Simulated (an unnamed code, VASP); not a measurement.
## Two plane-wave programs on Sc

```xyz
3
Lattice="5.0530 0.0000 0.0000 -2.5265 4.3760 0.0000 0.0000 0.0000 3.1565" Properties=species:S:1:pos:R:3 pbc="T T T"
Sc    0.0000    0.0000    0.0000
Sc    0.0000    2.9173    1.5783
Sc    2.5265    1.4587    1.5783
```

Alike in both runs: task single point; functional revPBE; k mesh 8 × 8 × 11; occupations fermi-dirac, width 0.1 eV; no spin polarisation.

|  | VASP | unnamed code |
| --- | --- | --- |
| version | VASP 6.6.1 | unnamed code |
| potentials or method | VASP PAW PBE potentials, release 64 (Sc_sv) | plane waves (420 eV) with PAW, scalar-relativistic |
| plane-wave cutoff (eV) | 520 | 420 |
| valence electrons in the cell | 33 | 33 |

|  | VASP | unnamed code | unnamed code less VASP |
| --- | --- | --- | --- |
| pressure (GPa) | 4.8 | 4.7 | -0.05 |
| traceless stress, the component that is largest in VASP (GPa) | 0.13 | 0.14 | +0.006 |

VASP's potentials were made for PBE, not for revPBE. With one functional, cell and mesh, what is left measures potentials, basis and numerics.
